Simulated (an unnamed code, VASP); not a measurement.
# Al in VASP and in the unnamed code

INCAR

```
  PREC = Accurate
  ENCUT = 600
  EDIFF = 1E-7
  ISMEAR = 0
  SIGMA = 0.1
  LREAL = False
  LASPH = True
  NELM = 60
  ALGO = Fast
  ISIF = 3
  LWAVE = False
  LCHARG = False
  GGA = PS
  IBRION = 2
  NSW = 100
  EDIFFG = -0.01
```

Contents of KPOINTS:

```
Automatic mesh
0
Gamma
  22 22 12
```

POSCAR

```
Al
1.0
    1.4020644116     -2.5329384058      0.0000000000
    1.4020644116      2.5329384058      0.0000000000
   -0.2752727796      0.0000000000      4.6198471982
Al
2
Direct
    0.3372401748      0.6627598252      0.7500000000
    0.6627598252      0.3372401748      0.2500000000
```

Input for the unnamed code:

```yaml
crystal:
  lattice:
    - [1.4020644116, -2.5329384058, 0.0]
    - [1.4020644116, 2.5329384058, 0.0]
    - [-0.2752727796, 0.0, 4.6198471982]
  atoms:
    - { symbol: Al, position: [0.3372401748, 0.6627598252, 0.75] }
    - { symbol: Al, position: [0.6627598252, 0.3372401748, 0.25] }
basis:
  ecutwfc: 420
kpoints:
  mp_grid: { grid: [22, 22, 12] }
hamiltonian:
  xc: pbesol
scf:
  occupations: { method: gaussian, width: 0.1 }
output:
  forces: true
  stress: true
  eigenvalues: true
relax:
  adjacent_minimum: "off"
  f_tol: 0.01
  max_steps: 80
  cell: { stress_tol: 0.05 }
```

Change from the starting cell: the structure that the rattled simple cubic type (Pm-3m, No. 221) fell into.

Alike in both runs: task relaxation of cell and atoms; functional PBEsol; k mesh 22 × 22 × 12; occupations gaussian, width 0.1 eV; no spin polarisation.

|  | VASP | unnamed code |
| --- | --- | --- |
| version | VASP 6.6.1 | unnamed code |
| potentials or method | VASP PAW PBE potentials, release 64 (Al) | scalar-relativistic, plane waves, PAW |
| plane-wave cutoff (eV) | 600 | 420 |
| valence electrons in the cell | 6 | 6 |

The unnamed code gave:

```
gap on the k mesh at the Fermi level, each at its own relaxed structure (eV)  : none
relaxed volume (Å³/atom)                                                      : 16.32
relaxed length of the cell vector where the two differ most in proportion (Å) : 2.833
```

Which values does VASP return?

gap on the k mesh at the Fermi level, each at its own relaxed structure (eV): none; relaxed volume (Å³/atom): 16.33; relaxed length of the cell vector where the two differ most in proportion (Å): 2.834.

VASP's potentials were made for PBE, not for PBEsol. A gap of «none» marks a metal or a gap that the smearing closes.
